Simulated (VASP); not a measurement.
# Sn (I4_1/amd) in VASP: further runs

Runs on Sn. Level: PBE. Tasks: single point.

Everything below comes from runs of VASP 6.6.1. Logs are shortened: lines on timing, memory, paths and dates and some standing lists are left out, and cuts for length are marked.

**1. The cell of the first run**

Symmetry: I4_1/amd, No. 141, tetragonal system. The conventional cell has a = 6.208 Å, b = 6.208 Å, c = 2.870 Å, α = 90.00°, β = 90.00°, γ = 90.00°. Sn (site symmetry -4m2) has 10 Sn at 2.87 to 3.78 Å within 3.8 Å.

**2. Single point, PBE**

File INCAR:

```
PREC = Accurate ; ENCUT = 520
EDIFF = 1E-7 ; ISMEAR = 1
SIGMA = 0.2 ; LREAL = False
LASPH = True ; NELM = 100
ALGO = Fast ; ISIF = 2
LWAVE = False ; LCHARG = False
GGA = PE ; NBANDS = 21
```

File KPOINTS:

```
regular mesh
0
Gamma
  18 18 18
```

File POSCAR:

```
Sn
1.0
   -3.1038098185      3.1038098185      1.4350810438
    3.1038098185     -3.1038098185      1.4350810438
    3.1038098185      3.1038098185     -1.4350810438
Sn
2
Direct
    0.7500000000      0.2500000000      0.5000000000
    0.0000000000      0.0000000000      0.0000000000
```

Potentials or basis: VASP PAW PBE potentials, release 64 (Sn_d).

Command:

```sh
$ cat potpaw_PBE.64/Sn_d/POTCAR > POTCAR
$ mpirun -np 1 vasp_std > vasp.out
```

OUTCAR:

```text
PREC = Accurate
   ENCUT = 520
   EDIFF = 1E-7
   ISMEAR = 1
   LREAL = False
   LASPH = True
   NELM = 100
   ISIF = 2
   GGA = PE

 ion  position               nearest neighbor table
   1  0.750  0.250  0.500-   2 3.19   2 3.19   2 3.19   2 3.19
   2  0.000  0.000  0.000-   1 3.19   1 3.19   1 3.19   1 3.19

  LATTYP: Found a body centered tetragonal cell.
 ALAT       =     6.2076196370
 C/A-ratio  =     0.4623611393

  Lattice vectors:

 A1 = (  -3.1038098185,   3.1038098185,   1.4350810438)
 A2 = (   3.1038098185,  -3.1038098185,   1.4350810438)
 A3 = (   3.1038098185,   3.1038098185,  -1.4350810438)

Analysis of symmetry for initial positions (statically):
=====================================================================
 Subroutine PRICEL returns:
 Original cell was already a primitive cell.

 Routine SETGRP: Setting up the symmetry group for a
 body centered tetragonal supercell.

 Subroutine GETGRP returns: Found 16 space group operations
 (whereof  8 operations were pure point group operations)
 out of a pool of 16 trial point group operations.

The static configuration has the point symmetry D_2d.
 The point group associated with its full space group is D_4h.

Analysis of symmetry for dynamics (positions and initial velocities):
=====================================================================
 Subroutine PRICEL returns:
 Original cell was already a primitive cell.

 Routine SETGRP: Setting up the symmetry group for a
 body centered tetragonal supercell.

 Subroutine GETGRP returns: Found 16 space group operations
 (whereof  8 operations were pure point group operations)
 out of a pool of 16 trial point group operations.

The dynamic configuration has the point symmetry D_2d.
 The point group associated with its full space group is D_4h.

 Subroutine INISYM returns: Found 16 space group operations
 (whereof  8 operations are pure point group operations),
 and found     1 'primitive' translations

----------------------------------------------------------------------------------------

                                     Primitive cell

  volume of cell :      55.3002

  direct lattice vectors                    reciprocal lattice vectors
    -3.103809818  3.103809818  1.435081044     0.000000000  0.161092344  0.348412379
     3.103809818 -3.103809818  1.435081044     0.161092344  0.000000000  0.348412379
     3.103809818  3.103809818 -1.435081044     0.161092344  0.161092344  0.000000000

  length of vectors
[... 81 lines left out ...]
   NELM   =    100;   NELMIN=  2; NELMDL= -5     # of ELM steps
   EDIFF  = 0.1E-06   stopping-criterion for ELM
   LREAL  =      F    real-space projection
   EDIFFG = 0.1E-05   stopping-criterion for IOM
   NSW    =      0    number of steps for IOM
   IBRION =     -1    ionic relax: 0-MD 1-quasi-New 2-CG
   NFREE  =      0    steps in history (QN), initial steepest desc. (CG)
   ISIF   =      2    stress and relaxation
   ISYM   =      2    0-nonsym 1-usesym 2-fastsym
   POTIM  = 0.5000    time-step for ionic-motion
   TEBEG  =    0.0;   TEEND  =   0.0 temperature during run
   PSTRESS=    0.0 pullay stress
   NELECT =      28.0000    total number of electrons
   NUPDOWN=      -1.0000    fix difference up-down
   EMIN   =  10.00;   EMAX   =-10.00  energy-range for DOS
   EFERMI =   0.00;   METHOD = LEGACY
   ISMEAR =     1;   SIGMA  =   0.20  broadening in eV -4-tet -1-fermi 0-gaus
   EFERMI_NEDOS =   21; number of points for ismear=-14 and -15
   IALGO  =     68    algorithm
   IMIX   =      4    mixing-type and parameters
     AMIX     =   0.40;   BMIX     =  1.00
     AMIX_MAG =   1.60;   BMIX_MAG =  1.00
  volume/ion in A,a.u.               =      27.65       186.59
  Fermi-wavevector in a.u.,A,eV,Ry     =   1.304824  2.465760 23.164816  1.702566
  Thomas-Fermi vector in A             =   2.435734
   LORBIT       =      0    0 simple, 1 ext, 2 COOP (PROOUT), +10 PAW based schemes
   GGA     = PE    functional components
   LHFCALC =     F    Hartree Fock is set to
   AEXX    =    0.0000 exact exchange contribution
   IVDW    =     0    specifies the selected vdW correction
   LEPSILON=     F    determine dielectric tensor
   LRPA    =     F    only Hartree local field effects (RPA)
 non-spin polarized calculation
 RMM-DIIS sequential band-by-band and
 Methfessel and Paxton  Order N= 1 SIGMA  =   0.20
  energy-cutoff  :      520.00
  volume of cell :       55.30
 maximum number of plane-waves:      1522
   NGX = 17   NGY = 17   NGZ = 17

 number of electron      27.9999995 magnetization

 Free energy of the ion-electron system (eV)
  ---------------------------------------------------
  ext. energy  EPLUGINS =         0.00000000
  ---------------------------------------------------
  free energy    TOTEN  =        -7.36963237 eV

  energy without entropy =       -7.36759876  energy(sigma->0) =       -7.36895450

 E-fermi :   7.7334     XC(G=0): -10.1944

 val. band max:        7.7302682403   @ k =   0.2222   0.0556   0.0000
 cond. band min:       7.7348109822   @ k =  -0.4444   0.2778   0.0556
 fundamental gap:      0.0045427420
 Fermi energy:         7.7334401919

 k-point     1 :       0.0000    0.0000    0.0000
  band No.  band energies     occupation
      1     -14.0369      2.00000
      2     -14.0007      2.00000
      3     -13.8628      2.00000
      4     -13.7687      2.00000
      5     -13.5973      2.00000
      6     -13.5733      2.00000
[... 565 lines left out ...]
     20      16.7556      0.00000
     21      17.2390      0.00000

 [... further k-points ...]

------------------------ aborting loop because EDIFF is reached ----------------------------------------

  FORCE on cell =-STRESS in cart. coord.  units (eV):
  Direction    XX          YY          ZZ          XY          YZ          ZX
  --------------------------------------------------------------------------------------
  -------------------------------------------------------------------------------------
  Total       -0.4666568     -0.4666568      4.5794206      0.0000000      0.0000000      0.0000000
  in kB      -13.5201528    -13.5201528    132.6766471      0.0000000      0.0000000      0.0000000
  external PRESSURE =      35.2121138 kB  Pullay stress =       0.0000000 kB

 VOLUME and BASIS-vectors are now :
 -----------------------------------------------------------------------------
  energy-cutoff  :      520.00
  volume of cell :       55.30
      direct lattice vectors                 reciprocal lattice vectors
    -3.103809818  3.103809818  1.435081044     0.000000000  0.161092344  0.348412379
     3.103809818 -3.103809818  1.435081044     0.161092344  0.000000000  0.348412379
     3.103809818  3.103809818 -1.435081044     0.161092344  0.161092344  0.000000000

 POSITION                                       TOTAL-FORCE (eV/Angst)
 -----------------------------------------------------------------------------------
      0.00000      3.10381      0.71754        -0.000000      0.000000     -0.000000
      0.00000      0.00000      0.00000         0.000000     -0.000000      0.000000
 -----------------------------------------------------------------------------------
    total drift:                               -0.000000      0.000000     -0.000000

  FREE ENERGIE OF THE ION-ELECTRON SYSTEM (eV)
  ---------------------------------------------------
  free  energy   TOTEN  =        -7.3696323653 eV

  energy  without entropy=       -7.3675987631  energy(sigma->0) =       -7.36895450
```

OSZICAR:

```text
N       E                     dE             d eps       ncg     rms          rms(c)
DAV:   1     0.223459841847E+03    0.22346E+03   -0.14444E+04 20486   0.207E+03
DAV:   2     0.158875388381E+02   -0.20757E+03   -0.20340E+03 20295   0.455E+02
DAV:   3    -0.665345571779E+01   -0.22541E+02   -0.22368E+02 23427   0.135E+02
DAV:   4    -0.736672435958E+01   -0.71327E+00   -0.71282E+00 22915   0.265E+01
DAV:   5    -0.739565418020E+01   -0.28930E-01   -0.28929E-01 28802   0.505E+00    0.242E+00
RMM:   6    -0.737539854709E+01    0.20256E-01   -0.27374E-02 24842   0.200E+00    0.140E+00
RMM:   7    -0.736940747114E+01    0.59911E-02   -0.23251E-02 24847   0.172E+00    0.145E-01
RMM:   8    -0.736948854480E+01   -0.81074E-04   -0.35490E-03 27158   0.666E-01    0.517E-02
RMM:   9    -0.736961799665E+01   -0.12945E-03   -0.12028E-03 31825   0.279E-01    0.276E-02
RMM:  10    -0.736962942949E+01   -0.11433E-04   -0.10701E-04 27779   0.114E-01    0.889E-03
RMM:  11    -0.736963188935E+01   -0.24599E-05   -0.53764E-05 30350   0.683E-02    0.604E-03
RMM:  12    -0.736963254692E+01   -0.65758E-06   -0.12462E-05 32908   0.269E-02    0.190E-03
RMM:  13    -0.736963234725E+01    0.19967E-06   -0.88312E-07 24234   0.783E-03    0.357E-04
RMM:  14    -0.736963236535E+01   -0.18095E-07   -0.13464E-07 13744   0.394E-03
   1 F= -.73696324E+01 E0= -.73689545E+01  d E =-.203360E-02
```

stdout:

```text
POSCAR found type information on POSCAR Sn
 POSCAR found :  1 types and       2 ions
 scaLAPACK will be used
 LDA part: xc-table for (Slater+PW92), standard interpolation
[... 23 lines left out ...]
 num prob  num prob  num prob  num prob  num prob  num prob RMM:  13    -0.736963234725E+01    0.19967E-06   -0.88312E-07 24234   0.783E-03    0.357E-04
 num prob  num prob  num prob  num prob  num prob  num prob  num prob  num prob  num prob  num prob  num prob  num prob  num prob  num prob  num prob  num prob  num prob  num prob  num prob  num prob WARNING in EDDRMM: call to ZHEGV failed, returncode =   8  4     20
 num prob  num prob  num prob  num prob WARNING in EDDRMM: call to ZHEGV failed, returncode =   6  3     20
WARNING in EDDRMM: call to ZHEGV failed, returncode =   6  3     20
 num prob  num prob  num prob  num prob  num prob  num prob  num prob  num prob  num prob  num prob RMM:  14    -0.736963236535E+01   -0.18095E-07   -0.13464E-07 13744   0.394E-03
```

Run time: 4.9 min. Hardware: 1 thread of Intel Xeon 6975P-C (Granite Rapids), shared host; peak memory 0.54 GiB.

What came out:

| Quantity | Value |
| --- | --- |
| Free energy | -7.3696 eV |
| Pressure | 3.5 GPa |
| Band gap on the k mesh | zero (bands 14 and 15 overlap by 2.95 eV) |

Caveat: the stress differs along the axes, from -1 to 13 GPa; spin-orbit coupling is left out, which moves the levels of the heavy elements.

**3. Single point, PBE**

File INCAR:

```
PREC     = Accurate       # precision mode
ENCUT    = 520            # plane-wave cutoff, eV
EDIFF    = 1E-6           # SCF threshold, eV
ISMEAR   = 1              # smearing method
SIGMA    = 0.2            # smearing width, eV
LREAL    = False          # projectors in reciprocal space
LASPH    = True           # aspherical terms in the spheres
NELM     = 100            # most SCF steps
ALGO     = Fast           # electronic algorithm
ISIF     = 2              # what is computed and relaxed
LWAVE    = False          # write WAVECAR
LCHARG   = False          # write CHGCAR
GGA      = PE             # functional
NBANDS   = 21             # bands
```

KPOINTS is that of step 2.

File POSCAR:

```
Sn
1.0
   -2.7667780984      2.7667780984      1.8060009511
    2.7667780984     -2.7667780984      1.8060009511
    2.7667780984      2.7667780984     -1.8060009511
Sn
2
Direct
    0.7500000000      0.2500000000      0.5000000000
    0.0000000000      0.0000000000      0.0000000000
```

Potentials or basis: VASP PAW PBE potentials, release 64 (Sn_d).

Command:

```sh
$ cat potpaw_PBE.64/Sn_d/POTCAR > POTCAR
$ mpirun -np 1 vasp_std > vasp.out
```

Run time: 2.8 min. Hardware: 1 thread of Intel Xeon 6975P-C (Granite Rapids), shared host; peak memory 0.51 GiB.

It converged, with:

```
Free energy            : -7.4143 eV
Pressure               : 3.7 GPa
Band gap on the k mesh : zero (bands 14 and 15 overlap by 5.06 eV)
```

Stress tensor (GPa, compression positive):
```
 6.24  0.00  0.00
 0.00  6.24  0.00
 0.00  0.00 -1.46
```

Levels at points of the mesh, in eV from the Fermi level:
```tsv
k point	band 11	band 12	band 13	band 14	band 15	band 16	band 17	band 18
(0.00, 0.00, 0.00)	-11.07	-1.98	-1.30	-1.30	3.70	4.45	4.54	6.60
(0.50, 0.00, 0.00)	-7.91	-5.92	-1.94	-1.75	-1.08	2.13	3.21	5.23
(0.50, 0.50, 0.00)	-8.54	-8.54	1.03	1.03	2.86	2.86	4.06	4.06
(0.50, 0.50, 0.50)	-6.83	-6.83	-4.57	-4.57	2.21	2.21	10.57	10.57
```

Caveat: the stress differs along the axes, from -1 to 6 GPa; spin-orbit coupling is left out, which moves the levels of the heavy elements.

**4. Single point, PBE**

File INCAR:

```
SYSTEM = Sn
PREC     = Accurate       ! precision mode
ENCUT    = 520            ! plane-wave cutoff, eV
EDIFF    = 1E-7           ! SCF threshold, eV
ISMEAR   = 1              ! smearing method
SIGMA    = 0.2            ! smearing width, eV
LREAL    = .False.        ! projectors in reciprocal space
LASPH    = .True.         ! aspherical terms in the spheres
NELM     = 60             ! most SCF steps
ALGO     = Fast           ! electronic algorithm
ISIF     = 2              ! what is computed and relaxed
LWAVE    = .False.        ! write WAVECAR
LCHARG   = .False.        ! write CHGCAR
GGA      = PE             ! functional
NBANDS   = 21             ! bands
```

File KPOINTS:

```
Automatic mesh
0
Gamma
  18 18 18
  0 0 0
```

File POSCAR:

```
Sn
1.0
   -3.0230045586      3.0230045586      1.5128261709
    3.0230045586     -3.0230045586      1.5128261709
    3.0230045586      3.0230045586     -1.5128261709
Sn
2
Direct
    0.7500000000      0.2500000000      0.5000000000
    0.0000000000      0.0000000000      0.0000000000
```

Command:

```sh
$ cat potpaw_PBE.64/Sn_d/POTCAR > POTCAR
$ mpirun -np 1 vasp_std > vasp.out
```

It took 4.5 min on 1 thread of Intel Xeon 6975P-C (Granite Rapids), shared host; peak memory 0.54 GiB.

The run converged. Its results:

```
Free energy            : -7.5578 eV
Pressure               : 1.8 GPa
Band gap on the k mesh : zero (bands 14 and 15 overlap by 3.67 eV)
```

Stress tensor (GPa, compression positive):
```
-0.16  0.00  0.00
 0.00 -0.16  0.00
 0.00  0.00  5.58
```

Levels at points of the mesh, in eV from the Fermi level:
```
           k point  band 11  band 12  band 13  band 14  band 15  band 16  band 17  band 18
(0.00, 0.00, 0.00)   -11.01    -4.53    -2.23    -2.23     2.74     5.37     5.37     8.00
(0.50, 0.00, 0.00)    -6.29    -5.02    -2.40    -1.95    -0.69     2.44     2.78     4.45
(0.50, 0.50, 0.00)    -8.97    -8.97     0.17     0.17     0.90     0.90     7.41     7.41
(0.50, 0.50, 0.50)    -7.88    -7.88    -4.75    -4.75     6.63     6.63     8.05     8.05
```

Caveat: the stress differs along the axes, from -0 to 6 GPa; spin-orbit coupling is left out, which moves the levels of the heavy elements.

**5. Summary**

| cell | further INCAR settings | gap on the mesh (eV) | pressure (GPa) |
| --- | --- | --- | --- |
| a = 4.618 Å, angles 95.5, 95.5, 143.8°, 2 atoms | ALGO = Fast; EDIFF = 1e-07; NBANDS = 21 | none | 3.5 |
| a = 4.309 Å, angles 100.1, 100.1, 130.4°, 2 atoms | ALGO = Fast; EDIFF = 1e-06; NBANDS = 21 | none | 3.7 |
| a = 4.535 Å, angles 96.4, 96.4, 141.0°, 2 atoms | ALGO = Fast; EDIFF = 1e-07; NBANDS = 21 | none | 1.8 |

Alike in all rows: task single point; level PBE; potentials or basis VASP PAW PBE potentials, release 64 (Sn_d); no spin polarisation; k mesh 18 × 18 × 18; cutoff (eV) 520; smearing methfessel-paxton 0.2 eV.

Caveats: spin-orbit coupling is left out, which moves the levels of the heavy elements; the stress differs along the axes, from -1 to 13 GPa (at least some runs); the stress differs along the axes, from -1 to 6 GPa (at least some runs); the stress differs along the axes, from -0 to 6 GPa (at least some runs).

Total energies depend on the potentials used, so only differences within one code and one set of settings carry meaning.
